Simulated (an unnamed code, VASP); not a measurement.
Two plane-wave programs on MoSe2

INCAR

```
SYSTEM = MoSe2
PREC     = Accurate       ! precision mode
ENCUT    = 400            ! plane-wave cutoff, eV
EDIFF    = 1E-6           ! SCF threshold, eV
ISMEAR   = 0              ! smearing method
SIGMA    = 0.01           ! smearing width, eV
LREAL    = .FALSE.        ! projectors in reciprocal space
LASPH    = .TRUE.         ! aspherical terms in the spheres
NELM     = 120            ! most SCF steps
ALGO     = Normal         ! electronic algorithm
ISIF     = 2              ! what is computed and relaxed
LWAVE    = .FALSE.        ! write WAVECAR
LCHARG   = .FALSE.        ! write CHGCAR
LDIPOL   = .TRUE.       
IDIPOL   = 3            
DIPOL    = 0.5 0.5 0.500
GGA      = PS             ! functional
NBANDS   = 49             ! bands
GGA_COMPAT= .FALSE.      
NELMDL   = -8
```

File KPOINTS:

```
Automatic mesh
0
G
  9 9 1
  0 0 0
```

File POSCAR:

```
MoSe2
1.0
    3.2693322436      0.0000000000      0.0000000000
   -1.6346661218      2.8313247764      0.0000000000
    0.0000000000      0.0000000000     31.4378149134
Se Mo
6 3
Direct
    0.6666666667      0.3333333333      0.2385661987
    0.6666666667      0.3333333333      0.3444455589
    0.3333333333      0.6666666667      0.4470603199
    0.3333333333      0.6666666667      0.5529396801
    0.6666666667      0.3333333333      0.6555544411
    0.6666666667      0.3333333333      0.7614338013
    0.3333333333      0.6666666667      0.2915058788
    0.6666666667      0.3333333333      0.5000000000
    0.3333333333      0.6666666667      0.7084941212
```

Input for the unnamed code:

```yaml
crystal:
  lattice:
    - [3.2693322436, 0.0, 0.0]
    - [-1.6346661218, 2.8313247764, 0.0]
    - [0.0, 0.0, 31.4378149134]
  atoms:
    - { symbol: Se, position: [0.6666666667, 0.3333333333, 0.2385661987] }
    - { symbol: Mo, position: [0.3333333333, 0.6666666667, 0.2915058788] }
    - { symbol: Se, position: [0.6666666667, 0.3333333333, 0.3444455589] }
    - { symbol: Se, position: [0.3333333333, 0.6666666667, 0.4470603199] }
    - { symbol: Mo, position: [0.6666666667, 0.3333333333, 0.5] }
    - { symbol: Se, position: [0.3333333333, 0.6666666667, 0.5529396801] }
    - { symbol: Se, position: [0.6666666667, 0.3333333333, 0.6555544411] }
    - { symbol: Mo, position: [0.3333333333, 0.6666666667, 0.7084941212] }
    - { symbol: Se, position: [0.6666666667, 0.3333333333, 0.7614338013] }
basis:
  ecutwfc: 420
kpoints:
  mp_grid: { grid: [9, 9, 1] }
hamiltonian:
  xc: pbesol
scf:
  occupations: { method: gaussian, width: 0.01 }
  max_iter: 91
output:
  forces: true
  stress: true
  eigenvalues: true
efield:
  axis: 3
  dipole_correction: true
  ramp_width: 0.04
```

Alike in both runs: task single point; functional PBEsol; k mesh 9 × 9 × 1; occupations gaussian, width 0.01 eV; no spin polarisation.

|  | VASP | unnamed code |
| --- | --- | --- |
| version | VASP 6.6.1 | unnamed code |
| potentials or method | VASP PAW PBE potentials, release 64 (Se, Mo_sv) | scalar-relativistic, plane waves, PAW |
| plane-wave cutoff (eV) | 400 | 420 |
| valence electrons in the cell | 78 | 138 |

|  | VASP | unnamed code | unnamed code less VASP |
| --- | --- | --- | --- |
| gap on the k mesh at the Fermi level (eV) | 1.16 | 1.17 | +0.003 |
| least direct gap on the mesh (eV) | 1.52 | 1.52 | -0.001 |
| rms of the force components (eV/Å) | 0.022 | 0.014 | -0.0086 |

VASP's potentials were made for PBE, not for PBEsol. VASP's potentials hold 78 valence electrons a cell and the unnamed code's 138, so a difference there can come from the potentials and not from the codes.

How long it took:

|  | unnamed code | VASP |
| --- | --- | --- |
| wall time | 9.2 s | not given |
| run on | 2 threads | 1 core |
| processor | Intel Xeon 6975P-C (Granite Rapids) | AMD EPYC 7R13 |
| launch command | `dft run input.yaml --threads 2 --pin off --max-ram 5120MiB --backend cpu --events-out ev --progress --plain --runs-dir out` | `mpirun -np 1 vasp_std > vasp.out` |

Each time is that of a single run on a shared host, so it is rough. A run may also have computed things that aren't shown. The unnamed code was a development build.
